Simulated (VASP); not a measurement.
# Si (Pnna) in VASP: further runs

Si is run at these levels: r2SCAN; tasks: single point.

All numbers are computed with VASP 6.6.1; they aren't measurements. Logs are shortened: lines on timing, memory, paths and dates and some standing lists are left out, and cuts for length are marked.

**1. The cell of the first run**

It takes space group Pnna (No. 52, orthorhombic). Conventional cell: a = 6.637 Å, b = 6.342 Å, c = 3.832 Å, α = 90.00°, β = 90.00°, γ = 90.00°. Si (site symmetry 1) has 4 Si at 2.08 to 2.65 Å within 2.8 Å.

**2. Single point, r2SCAN (atoms displaced along a vibrational mode)**

POSCAR reads:

```
Si
1.0
   -3.8319083593      0.0000000000      0.0000000000
    0.0000000000      0.0000000000     -6.3418199252
    0.0000000000     -6.6370599682      0.0000000000
Si
8
Direct
    0.4543308494      0.9369091215      0.1666666667
    1.0456691506      0.9369091215      0.6666666667
   -0.0456691506      0.4369091215      0.3333333333
    0.5456691506      0.4369091215      0.8333333333
    0.5456691506      0.5630908785      0.1666666667
    0.9543308494      0.5630908785      0.6666666667
    0.0456691506      0.0630908785      0.3333333333
    0.4543308494      0.0630908785      0.8333333333
```

INCAR.step1 reads:

```
SYSTEM = Si
  ALGO = Normal
  EDIFF = 1E-5
  ENCUT = 550
  GGA = PE
  GGA_COMPAT = .FALSE.
  ISMEAR = 0
  LASPH = .TRUE.
  LCHARG = .FALSE.
  LREAL = .FALSE.
  LWAVE = .TRUE.
  NBANDS = 26
  NELM = 120
  PREC = Accurate
  SIGMA = 0.05
```

INCAR.step2 reads:

```
SYSTEM = Si
  ALGO = Normal
  EDIFF = 1E-6
  ENCUT = 550
  GGA_COMPAT = .FALSE.
  ISIF = 2
  ISMEAR = 0
  ISTART = 1
  LASPH = .TRUE.
  LCHARG = .TRUE.
  LELF = .TRUE.
  LMIXTAU = .TRUE.
  LREAL = .FALSE.
  LVHAR = .TRUE.
  LWAVE = .FALSE.
  METAGGA = R2SCAN
  NBANDS = 26
  NELM = 120
  PREC = Accurate
  SIGMA = 0.05
```

KPOINTS reads:

```
k-points
0
G
  8 4 4
  0 0 0
```

Potentials or basis: VASP PAW PBE potentials, release 64 (Si).

Run with:

```sh
> cat potpaw_PBE.64/Si/POTCAR > POTCAR
> cp INCAR.step1 INCAR
> mpirun -np 1 vasp_std > vasp.out
> cp INCAR.step2 INCAR
> mpirun -np 1 vasp_std > vasp.out
```

OUTCAR:

```text
SYSTEM = Si
   EDIFF = 1E-6
   ENCUT = 550
   ISIF = 2
   ISMEAR = 0
   ISTART = 1
   LASPH = .TRUE.
   LREAL = .FALSE.
   METAGGA = R2SCAN
   NELM = 120
   PREC = Accurate

 ion  position               nearest neighbor table
   1  0.454  0.937  0.167-   7 2.08   8 2.35   5 2.40   7 2.65
   2  0.046  0.937  0.667-   8 2.08   7 2.35   6 2.40   8 2.65
   3  0.954  0.437  0.333-   5 2.08   6 2.35   7 2.40   5 2.65
   4  0.546  0.437  0.833-   6 2.08   5 2.35   8 2.40   6 2.65
   5  0.546  0.563  0.167-   3 2.08   4 2.35   1 2.40   3 2.65
   6  0.954  0.563  0.667-   4 2.08   3 2.35   2 2.40   4 2.65
   7  0.046  0.063  0.333-   1 2.08   2 2.35   3 2.40   1 2.65
   8  0.454  0.063  0.833-   2 2.08   1 2.35   4 2.40   2 2.65

  LATTYP: Found a simple orthorhombic cell.
 ALAT       =     3.8319083593
 B/A-ratio  =     1.6550030247
 C/A-ratio  =     1.7320508076

  Lattice vectors:

 A1 = (  -3.8319083593,   0.0000000000,   0.0000000000)
 A2 = (   0.0000000000,   0.0000000000,  -6.3418199252)
 A3 = (   0.0000000000,  -6.6370599682,   0.0000000000)

Analysis of symmetry for initial positions (statically):
=====================================================================
 Subroutine PRICEL returns:
 Original cell was already a primitive cell.

 Routine SETGRP: Setting up the symmetry group for a
 simple orthorhombic supercell.

 Subroutine GETGRP returns: Found  8 space group operations
 (whereof  2 operations were pure point group operations)
 out of a pool of  8 trial point group operations.

The static configuration has the point symmetry C_2 .
 The point group associated with its full space group is D_2h.

Analysis of symmetry for dynamics (positions and initial velocities):
=====================================================================
 Subroutine PRICEL returns:
 Original cell was already a primitive cell.

 Routine SETGRP: Setting up the symmetry group for a
 simple orthorhombic supercell.

 Subroutine GETGRP returns: Found  8 space group operations
 (whereof  2 operations were pure point group operations)
 out of a pool of  8 trial point group operations.

The dynamic configuration has the point symmetry C_2 .
 The point group associated with its full space group is D_2h.

 Subroutine INISYM returns: Found  8 space group operations
 (whereof  2 operations are pure point group operations),
 and found     1 'primitive' translations

----------------------------------------------------------------------------------------

                                     Primitive cell

  volume of cell :     161.2890

  direct lattice vectors                    reciprocal lattice vectors
    -3.831908359  0.000000000  0.000000000    -0.260966575  0.000000000  0.000000000
     0.000000000  0.000000000 -6.341819925     0.000000000  0.000000000 -0.157683443
     0.000000000 -6.637059968  0.000000000     0.000000000 -0.150669122  0.000000000

  length of vectors
     3.831908359  6.341819925  6.637059968     0.260966575  0.157683443  0.150669122

  position of ions in fractional coordinates (direct lattice)
     0.454330849  0.936909122  0.166666667
     0.045669151  0.936909122  0.666666667
     0.954330849  0.436909122  0.333333333
     0.545669151  0.436909122  0.833333333
     0.545669151  0.563090878  0.166666667
     0.954330849  0.563090878  0.666666667
     0.045669151  0.063090878  0.333333333
     0.454330849  0.063090878  0.833333333

  ion indices of the primitive-cell ions
   primitive index   ion index
                 1           1
                 2           2
                 3           3
                 4           4
                 5           5
                 6           6
                 7           7
                 8           8

----------------------------------------------------------------------------------------

 KPOINTS: k-points

Automatic generation of k-mesh.
 Grid dimensions read from file:
 generate k-points for:    8    4    4

 Generating k-lattice:

  Cartesian coordinates                     Fractional coordinates (reciprocal lattice)
    -0.032620822  0.000000000  0.000000000     0.125000000  0.000000000  0.000000000
     0.000000000  0.000000000 -0.039420861     0.000000000  0.250000000  0.000000000
     0.000000000 -0.037667281  0.000000000     0.000000000  0.000000000  0.250000000

  Length of vectors
     0.032620822  0.039420861  0.037667281

  Shift w.r.t. Gamma in fractional coordinates (k-lattice)
     0.000000000  0.000000000  0.000000000

 Subroutine IBZKPT returns following result:
 ===========================================

 Found     45 irreducible k-points:

 Following reciprocal coordinates:
            Coordinates               Weight
  0.000000  0.000000  0.000000      1.000000
  0.125000  0.000000  0.000000      2.000000
  0.250000  0.000000  0.000000      2.000000
  0.375000  0.000000  0.000000      2.000000
  0.500000  0.000000  0.000000      1.000000
  0.000000  0.250000  0.000000      2.000000
[... 16 lines left out ...]
  0.250000  0.250000  0.250000      8.000000
  0.375000  0.250000  0.250000      8.000000
 [... further k-points ...]
   k-points           NKPTS =     45   k-points in BZ     NKDIM =     45   number of bands    NBANDS=     26
   number of dos      NEDOS =    301   number of ions     NIONS =      8
   total plane-waves  NPLWV =  81000
   dimension x,y,z NGX =    30 NGY =   50 NGZ =   54
   dimension x,y,z NGXF=    60 NGYF=  100 NGZF=  108
   ions per type =               8
   NGX,Y,Z   is equivalent  to a cutoff of  13.02, 13.11, 13.53 a.u.
   NGXF,Y,Z  is equivalent  to a cutoff of  26.03, 26.21, 27.05 a.u.
 SYSTEM =  Si
   PREC   = accura    normal or accurate (medium, high low for compatibility)
   ISTART =      1    job   : 0-new  1-cont  2-samecut
   ICHARG =      0    charge: 1-file 2-atom 10-const
   ISPIN  =      1    spin polarized calculation?
   LNONCOLLINEAR =      F non collinear calculations
   LSORBIT =      F    spin-orbit coupling
   LASPH  =      T    aspherical Exc in radial PAW
   ENCUT  =  550.0 eV  40.42 Ry    6.36 a.u.   7.33 12.13 12.69*2*pi/ulx,y,z
   NELM   =    120;   NELMIN=  2; NELMDL=  0     # of ELM steps
   EDIFF  = 0.1E-05   stopping-criterion for ELM
   LREAL  =      F    real-space projection
   EDIFFG = 0.1E-04   stopping-criterion for IOM
   NSW    =      0    number of steps for IOM
   IBRION =     -1    ionic relax: 0-MD 1-quasi-New 2-CG
   NFREE  =      0    steps in history (QN), initial steepest desc. (CG)
   ISIF   =      2    stress and relaxation
   ISYM   =      2    0-nonsym 1-usesym 2-fastsym
   POTIM  = 0.5000    time-step for ionic-motion
   TEBEG  =    0.0;   TEEND  =   0.0 temperature during run
   PSTRESS=    0.0 pullay stress
   NELECT =      32.0000    total number of electrons
   NUPDOWN=      -1.0000    fix difference up-down
   EMIN   =  10.00;   EMAX   =-10.00  energy-range for DOS
   EFERMI =   0.00;   METHOD = LEGACY
   ISMEAR =     0;   SIGMA  =   0.05  broadening in eV -4-tet -1-fermi 0-gaus
   EFERMI_NEDOS =   21; number of points for ismear=-14 and -15
   IALGO  =     38    algorithm
   IMIX   =      4    mixing-type and parameters
     AMIX     =   0.40;   BMIX     =  1.00
     AMIX_MAG =   1.60;   BMIX_MAG =  1.00
  volume/ion in A,a.u.               =      20.16       136.05
  Fermi-wavevector in a.u.,A,eV,Ry     =   0.954824  1.804355 12.404275  0.911688
  Thomas-Fermi vector in A             =   2.083606
   LORBIT       =      0    0 simple, 1 ext, 2 COOP (PROOUT), +10 PAW based schemes
   METAGGA = R2SCAN    functional components
   LHFCALC =     F    Hartree Fock is set to
   AEXX    =    0.0000 exact exchange contribution
   IVDW    =     0    specifies the selected vdW correction
   LEPSILON=     F    determine dielectric tensor
   LRPA    =     F    only Hartree local field effects (RPA)
 non-spin polarized calculation
 Gauss-broadening in eV      SIGMA  =   0.05
  energy-cutoff  :      550.00
  volume of cell :      161.29
 maximum number of plane-waves:      4756
 NGX is ok and might be reduce to    30

 number of electron      31.9999999 magnetization

 Free energy of the ion-electron system (eV)
  ---------------------------------------------------
  ext. energy  EPLUGINS =         0.00000000
  ---------------------------------------------------
  free energy    TOTEN  =       -67.01862178 eV

  energy without entropy =      -67.01732392  energy(sigma->0) =      -67.01797285

 E-fermi :   6.1595     XC(G=0):  -9.8267

 val. band max:        6.1565129773   @ k =   0.0000   0.0000   0.0000
 cond. band min:       6.1778548780   @ k =   0.0000   0.2500   0.0000
 fundamental gap:      0.0213419008
 Fermi energy:         6.1595039374

 k-point     1 :       0.0000    0.0000    0.0000
  band No.  band energies     occupation
      1      -6.9828      2.00000
      2      -4.7490      2.00000
      3      -4.7414      2.00000
      4      -2.8758      2.00000
      5      -2.4834      2.00000
      6      -1.5844      2.00000
[... 18 lines left out ...]
     25       9.9017      0.00000
     26       9.9860      0.00000

 k-point     2 :       0.1250    0.0000    0.0000
  band No.  band energies     occupation
      1      -6.8452      2.00000
      2      -4.6391      2.00000
      3      -4.6022      2.00000
      4      -2.8675      2.00000
      5      -2.3817      2.00000
      6      -1.4832      2.00000
[... 18 lines left out ...]
     25      10.0963      0.00000
     26      10.6655      0.00000

 k-point     3 :       0.2500    0.0000    0.0000
  band No.  band energies     occupation
      1      -6.4410      2.00000
      2      -4.3828      2.00000
      3      -4.1940      2.00000
      4      -2.8992      2.00000
      5      -2.1651      2.00000
      6      -1.1835      2.00000
[... 18 lines left out ...]
     25      10.7300      0.00000
     26      10.9282      0.00000

 k-point     4 :       0.3750    0.0000    0.0000
  band No.  band energies     occupation
      1      -5.8043      2.00000
      2      -4.3972      2.00000
      3      -3.5542      2.00000
      4      -2.7944      2.00000
      5      -2.2089      2.00000
      6      -1.2395      2.00000
[... 18 lines left out ...]
     25      11.2320      0.00000
     26      11.5630      0.00000

 k-point     5 :       0.5000    0.0000    0.0000
  band No.  band energies     occupation
      1      -5.0290      2.00000
      2      -5.0290      2.00000
      3      -2.7920      2.00000
      4      -2.7920      2.00000
      5      -2.1344      2.00000
      6      -2.1344      2.00000
[... 18 lines left out ...]
     25      10.7467      0.00000
     26      10.7467      0.00000

 k-point     6 :       0.0000    0.2500    0.0000
  band No.  band energies     occupation
      1      -6.7782      2.00000
      2      -5.3229      2.00000
      3      -4.5546      2.00000
      4      -3.2979      2.00000
      5      -2.2943      2.00000
      6      -0.9120      2.00000
[... 427 lines left out ...]
 k-point    21 :       0.0000    0.2500    0.2500
  band No.  band energies     occupation
      1      -6.5885      2.00000
      2      -5.1904      2.00000
      3      -5.1341      2.00000
      4      -3.7743      2.00000
      5      -1.5947      2.00000
      6      -0.5588      2.00000
[... 18 lines left out ...]
     25      10.2887      0.00000
     26      10.8489      0.00000

 k-point    22 :       0.1250    0.2500    0.2500
  band No.  band energies     occupation
      1      -6.4534      2.00000
      2      -5.0729      2.00000
      3      -5.0018      2.00000
      4      -3.6605      2.00000
      5      -1.6330      2.00000
      6      -0.4956      2.00000
[... 18 lines left out ...]
     25      10.2276      0.00000
     26      10.5630      0.00000

 k-point    23 :       0.2500    0.2500    0.2500
  band No.  band energies     occupation
      1      -6.0597      2.00000
      2      -4.7675      2.00000
      3      -4.6137      2.00000
      4      -3.3553      2.00000
      5      -1.8889      2.00000
      6      -0.4383      2.00000
[... 18 lines left out ...]
     25      10.7259      0.00000
     26      11.0410      0.00000

 k-point    24 :       0.3750    0.2500    0.2500
  band No.  band energies     occupation
      1      -5.4552      2.00000
      2      -4.5065      2.00000
      3      -4.0248      2.00000
      4      -3.0012      2.00000
      5      -2.4036      2.00000
      6      -1.1548      2.00000
[... 18 lines left out ...]
     25      10.5270      0.00000
     26      10.9165      0.00000

 [... further k-points ...]
[... 5 lines left out ...]
  --------------------------------------------------------------------------------------
  -------------------------------------------------------------------------------------
  Total        8.8776419      6.3793327      0.6636375      0.0000000      0.0000000     -0.0000000
  in kB       88.1867714     63.3696153      6.5922961      0.0000000      0.0000000     -0.0000000
  external PRESSURE =      52.7162276 kB  Pullay stress =       0.0000000 kB

 VOLUME and BASIS-vectors are now :
 -----------------------------------------------------------------------------
  energy-cutoff  :      550.00
  volume of cell :      161.29
      direct lattice vectors                 reciprocal lattice vectors
    -3.831908359  0.000000000  0.000000000    -0.260966575  0.000000000  0.000000000
     0.000000000  0.000000000 -6.341819925     0.000000000  0.000000000 -0.157683443
     0.000000000 -6.637059968  0.000000000     0.000000000 -0.150669122  0.000000000

 POSITION                                       TOTAL-FORCE (eV/Angst)
 -----------------------------------------------------------------------------------
     -1.74095     -1.10618     -5.94171        -4.459781      1.598750      1.244884
     -0.17500     -4.42471     -5.94171         4.459781      1.598750      1.244884
     -3.65691     -2.21235     -2.77080        -4.459781     -1.598750      1.244884
     -2.09095     -5.53088     -2.77080         4.459781     -1.598750      1.244884
     -2.09095     -1.10618     -3.57102         4.459781      1.598750     -1.244884
     -3.65691     -4.42471     -3.57102        -4.459781      1.598750     -1.244884
     -0.17500     -2.21235     -0.40011         4.459781     -1.598750     -1.244884
     -1.74095     -5.53088     -0.40011        -4.459781     -1.598750     -1.244884
 -----------------------------------------------------------------------------------
    total drift:                                0.000000      0.000000      0.000000

  FREE ENERGIE OF THE ION-ELECTRON SYSTEM (eV)
  ---------------------------------------------------
  free  energy   TOTEN  =       -67.0186217770 eV

  energy  without entropy=      -67.0173239170  energy(sigma->0) =      -67.01797285
```

It took 13 min on 1 thread of Oxide Virtual Turin-like, shared host; peak memory 0.34 GiB.

Results:

```
Free energy            : -67.0186 eV
Pressure               : 5.3 GPa
Largest force          : 4.899 eV/Å
Band gap on the k mesh : 0.02 eV (least direct gap 0.05 eV)
```

Forces on the atoms (eV/Å):
```
Si  -4.460  1.599  1.245
Si   4.460  1.599  1.245
Si  -4.460 -1.599  1.245
Si   4.460 -1.599  1.245
Si   4.460  1.599 -1.245
Si  -4.460  1.599 -1.245
Si   4.460 -1.599 -1.245
Si  -4.460 -1.599 -1.245
```

Caveat: the cell differs from its parent crystal (atoms displaced along a vibrational mode); the stress differs along the axes, from 1 to 9 GPa; the PAW data sets were made with another functional, which shifts forces and pressure a little. A k mesh can miss the band edges.

**3. Single point, r2SCAN (atoms displaced along a vibrational mode)**

POSCAR reads:

```
Si
1.0
   -3.8319083593      0.0000000000      0.0000000000
    0.0000000000      0.0000000000     -6.3418199252
    0.0000000000     -6.6370599682      0.0000000000
Si
8
Direct
    0.4673791781      0.9369091215      0.1666666667
    1.0326208219      0.9369091215      0.6666666667
   -0.0326208219      0.4369091215      0.3333333333
    0.5326208219      0.4369091215      0.8333333333
    0.5326208219      0.5630908785      0.1666666667
    0.9673791781      0.5630908785      0.6666666667
    0.0326208219      0.0630908785      0.3333333333
    0.4673791781      0.0630908785      0.8333333333
```

INCAR.step1 reads:

```
  PREC = Accurate
  ENCUT = 550
  ISMEAR = 0
  SIGMA = 0.05
  LREAL = F
  LASPH = T
  NELM = 120
  NBANDS = 26
  GGA = PE
  ALGO = Normal
  EDIFF = 1E-5
  LWAVE = T
  LCHARG = F
  GGA_COMPAT = F
```

INCAR.step2 reads:

```
  PREC = Accurate
  ENCUT = 550
  EDIFF = 1E-6
  ISMEAR = 0
  SIGMA = 0.05
  LREAL = F
  LASPH = T
  NELM = 120
  ALGO = Normal
  ISIF = 2
  LWAVE = F
  LCHARG = T
  METAGGA = R2SCAN
  LMIXTAU = T
  LELF = T
  LVHAR = T
  NBANDS = 26
  ISTART = 1
  GGA_COMPAT = F
```

KPOINTS reads:

```
Automatic mesh
0
Gamma
  8 4 4
```

Potentials or basis: VASP PAW PBE potentials, release 64 (Si).

Run with:

```sh
> cat potpaw_PBE.64/Si/POTCAR > POTCAR
> cp INCAR.step1 INCAR
> mpirun -np 1 vasp_std > vasp.out
> cp INCAR.step2 INCAR
> mpirun -np 1 vasp_std > vasp.out
```

Run time: 15 min. Hardware: 1 thread of Oxide Virtual Turin-like, shared host; peak memory 0.34 GiB.

Results (log left out):

- Free energy: -68.5409 eV
- Pressure: 2.6 GPa
- Largest force: 3.310 eV/Å
- Band gap on the k mesh: 0.19 eV

Forces on the atoms (eV/Å):
```
Si  -3.150  0.797  0.632
Si   3.150  0.797  0.632
Si  -3.150 -0.797  0.632
Si   3.150 -0.797  0.632
Si   3.150  0.797 -0.632
Si  -3.150  0.797 -0.632
Si   3.150 -0.797 -0.632
Si  -3.150 -0.797 -0.632
```

Stress tensor (GPa, compression positive):
```
4.36 0.00 0.00
0.00 3.11 0.00
0.00 0.00 0.20
```

Levels at points of the mesh, in eV from the valence-band top:
```tsv
k point	band 12	band 13	band 14	band 15	band 16	band 17	band 18	band 19	band 20	band 21
(0.00, 0.00, 0.00)	-1.49	-1.36	-0.14	-0.05	0.00	0.19	1.11	1.37	1.82	1.91
(0.50, 0.00, 0.00)	-4.47	-3.26	-3.26	-2.66	-2.66	1.31	1.31	3.74	3.74	4.15
(0.00, 0.50, 0.00)	-2.53	-1.00	-1.00	-0.77	-0.77	0.81	0.81	1.50	1.50	1.81
(0.50, 0.50, 0.00)	-4.05	-2.52	-2.52	-2.35	-2.35	1.47	1.47	2.28	2.28	3.66
(0.00, 0.00, 0.50)	-2.40	-1.99	-1.99	-0.50	-0.50	0.87	0.87	2.23	2.23	2.92
(0.50, 0.00, 0.50)	-3.39	-3.22	-3.22	-1.92	-1.92	0.67	0.67	2.54	2.54	2.98
(0.00, 0.50, 0.50)	-3.40	-1.70	-1.70	-1.70	-1.70	1.35	1.35	1.35	1.35	3.55
(0.50, 0.50, 0.50)	-2.87	-2.76	-2.76	-2.42	-2.42	0.96	0.96	1.01	1.01	1.47
```

Caveat: the cell differs from its parent crystal (atoms displaced along a vibrational mode); the PAW data sets were made with another functional, which shifts forces and pressure a little. A k mesh can miss the band edges.
